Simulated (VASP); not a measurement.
A run of VASP 6.6.1:

The input INCAR:

```
PREC = Accurate
ENCUT = 520
EDIFF = 1E-6
ISMEAR = -1
SIGMA = 0.01
LREAL = Auto
LASPH = True
NELM = 150
ALGO = Normal
ISIF = 2
LWAVE = False
LCHARG = False
ISPIN = 2
MAGMOM = 0 0 0 0 0 0 0 0 0 0 0 0 0 0 0 0 0 0 0 0 0 0 0 1
LORBIT = 11
GGA = PE
NBANDS = 130
LUSENCCL = False
```

Contents of KPOINTS:

```
Automatic mesh
0
Gamma
  3 3 2
```

Contents of POSCAR:

```
Zn12S11F
1.0
    5.7340500000      3.3105553110      0.0000000000
   -5.7340500000      3.3105553110      0.0000000000
    0.0000000000      0.0000000000     12.5200000000
Zn S F
12 11 1
Direct
   -0.0009430289     -0.0015952799      0.0025218275
    0.3297804382      0.6616418953      0.0014242754
    0.6623313398      0.3291272653      0.0013926393
    0.0137016911      0.0123082996      0.4966488123
    0.3321309383      0.6582204707      0.4983604480
    0.6571870768      0.3306226040      0.4984506105
    0.3364488291      0.3358978453      0.2544691083
    0.6655670384     -0.0011218221      0.2520736152
   -0.0005109487      0.6649734990      0.2520177313
    0.3259282053      0.9912218130      0.7494254658
    0.6626039784      0.6620131045      0.7512390740
   -0.0080905158      0.3253390933      0.7493799883
    0.0029627185      0.0023463340      0.1917476234
    0.3326299636      0.6645545293      0.1895295825
    0.6651086867      0.3319903557      0.1895415579
   -0.0049104628     -0.0055564354      0.6866888529
    0.3278394330      0.6563657703      0.6855967273
    0.6570149292      0.3271974597      0.6857336790
    0.6613495227     -0.0013603429      0.4383748930
   -0.0012757735      0.6594073510      0.4383196027
    0.3300259011      0.9950872209      0.9381107183
    0.6647346329      0.6640975218      0.9395125245
   -0.0041899539      0.3293890886      0.9380810345
    0.4127898859      0.4132488249      0.4213596082
```

Potentials or basis: VASP PAW PBE potentials, release 64 (Zn, S, F).

Launch:

```console
$ cat potpaw_PBE.64/Zn/POTCAR potpaw_PBE.64/S/POTCAR potpaw_PBE.64/F/POTCAR > POTCAR
$ mpirun -np 1 vasp_std > vasp.out
```

Hardware: 1 × NVIDIA H100 80GB with 1 thread of AMD EPYC 7R13 Processor (Zen 3), with other jobs on the host.

Problem. How long does it take, and how much memory?

Solution. Run time: 9.2 min on 1 × NVIDIA H100 80GB with 1 thread of AMD EPYC 7R13 Processor (Zen 3), with other jobs on the host, peak memory 2 GiB. Counts: scf iterations 19, k points 10.
